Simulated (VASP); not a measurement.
The system is AsH3, in a box.

```
CELL_PARAMETERS angstrom
12.55720 0.00000 0.00000
0.00000 13.05720 0.00000
0.00000 0.00000 13.55720
ATOMIC_POSITIONS crystal
As 0.52626 0.50960 0.45784
H 0.52906 0.41284 0.52176
H 0.55112 0.57664 0.54772
H 0.40638 0.52143 0.47567
```

Base run:

```yaml
Program: VASP 6.6.1
Functional: RPBE
Potentials_or_basis: VASP PAW PBE potentials, release 64 (As, H)
Cutoff: 400 eV
k_mesh: 1 × 1 × 1
Occupations: gaussian, width 0.005 eV
Spin: no spin polarisation
```

Its results: gap between the frontier levels 5.88 eV; largest force 0.233 eV/Å.

Task: The run is repeated on the same cell with these changes: functional from RPBE to PBE. What comes out?

Result: Gap between the frontier levels 5.96 eV; largest force 0.170 eV/Å.

Caveats: the PAW data sets were made with another functional, which shifts forces and pressure a little (at least some runs).

Wall time of the runs with 4 atoms in the input: RPBE single point, 1.7 min; PBE single point, 1.8 min. They ran on one MPI rank of AMD EPYC 9R45 (Zen 5). Each time covers all that its run computed. The hosts were shared with other jobs, which can slow a run.
